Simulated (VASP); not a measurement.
A run of VASP 6.6.1 is set up as follows.

File INCAR:

```
SYSTEM = As
PREC = Accurate
ENCUT = 520
EDIFF = 1E-6
ISMEAR = -1
SIGMA = 0.02
LREAL = .FALSE.
LASPH = .TRUE.
NELM = 150
ALGO = Normal
ISIF = 2
LWAVE = .FALSE.
LCHARG = .FALSE.
MAGMOM = 0 0 0 0 0 0
LORBIT = 11
LSORBIT = .TRUE.
GGA_COMPAT = .FALSE.
LORBMOM = .TRUE.
GGA = PE
NBANDS = 22
```

KPOINTS

```
Automatic mesh
0
G
  8 8 8
  0 0 0
```

POSCAR

```
As
1.0
    1.8815830591      1.0863324857      3.5613725952
   -1.8815830591      1.0863324857      3.5613725952
    0.0000000000     -2.1726649714      3.5613725952
As
2
Direct
    0.7738769962      0.7738769962      0.7738769962
    0.2261230038      0.2261230038      0.2261230038
```

Potentials or basis: VASP PAW PBE potentials, release 64 (As).

Command:

```bash
$ cat potpaw_PBE.64/As/POTCAR > POTCAR
$ mpirun -np 1 vasp_ncl > vasp.out
```

Problem. What does it give for the pressure?

Solution. 3.0 GPa.

Problem. Estimate the largest force.

Solution. 0.321 eV/Å.

Problem. Predict the net moment.

Solution. 0.00 μB per cell.

Stress tensor (GPa, compression positive):
```
3.40 0.00 0.00
0.00 3.40 0.00
0.00 0.00 2.33
```

Caveat: the cell stands under pressure.

Cost: the PBE single point with spin-orbit coupling behind this (2 atoms in its input) took 2 min of wall time on one MPI rank of Intel Xeon Platinum 8488C (Sapphire Rapids). The host was shared with other jobs.
